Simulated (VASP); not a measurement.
# Cd2HgS3: single point with PBE

Cd2HgS3:

```
CELL_PARAMETERS angstrom
3.61746 -2.05535 0.22613
3.61746 2.05535 0.22613
0.57434 0.00000 9.76643
ATOMIC_POSITIONS crystal
Cd 0.99878 0.40328 0.66289
Cd 0.59672 0.00122 0.33711
Hg 0.30922 0.69078 0.00000
S 0.04246 0.46204 0.18270
S 0.51485 0.48515 0.50000
S 0.53796 0.95754 0.81730
```

| Item | Value |
| --- | --- |
| Program | VASP 6.6.1 |
| Task | single point |
| Functional | PBE |
| Potentials or basis | VASP PAW PBE potentials, release 64 (Cd, Hg, S) |
| Cutoff | 500 eV |
| k mesh | 6 × 6 × 2 |
| Occupations | gaussian, width 0.1 eV |
| Spin | no spin polarisation |

```json
{"Pressure": "0.4 GPa", "Largest force": "0.081 eV/Å", "Band gap on the k mesh": "1.07 eV (least direct gap 1.11 eV)"}
```

Forces in eV/Å, atoms in the order of the input:
```
Cd  -0.001 -0.001  0.000
Cd   0.001 -0.001  0.000
Hg   0.000  0.004  0.000
S   -0.075 -0.007  0.028
S    0.000  0.011  0.000
S    0.075 -0.007 -0.028
```

Stress tensor (GPa, compression positive):
```
 0.42  0.00 -0.22
 0.00  0.25  0.00
-0.22  0.00  0.43
```

Levels at points of the mesh, in eV from the valence-band top:
```csv
k point,band 25,band 26,band 27,band 28,band 29,band 30
"(0.00, 0.00, 0.00)",-0.39,-0.29,-0.04,1.07,3.29,3.63
"(0.50, 0.00, 0.00)",-1.23,-0.94,-0.69,2.28,3.15,3.47
"(0.50, 0.50, 0.00)",-1.26,-0.71,-0.42,2.03,3.01,3.29
"(0.00, 0.00, 0.50)",-0.34,-0.24,0.00,2.05,2.59,3.51
"(0.50, 0.00, 0.50)",-1.27,-0.75,-0.67,2.28,3.05,3.46
"(0.50, 0.50, 0.50)",-1.09,-0.71,-0.60,2.13,2.78,4.10
```

Run time: 110 s on 1 thread of Intel Xeon 8259CL (shared host), peak memory 0.31 GiB.

Caveat: spin-orbit coupling is left out, which moves the levels of the heavy elements. A k mesh can miss the band edges.
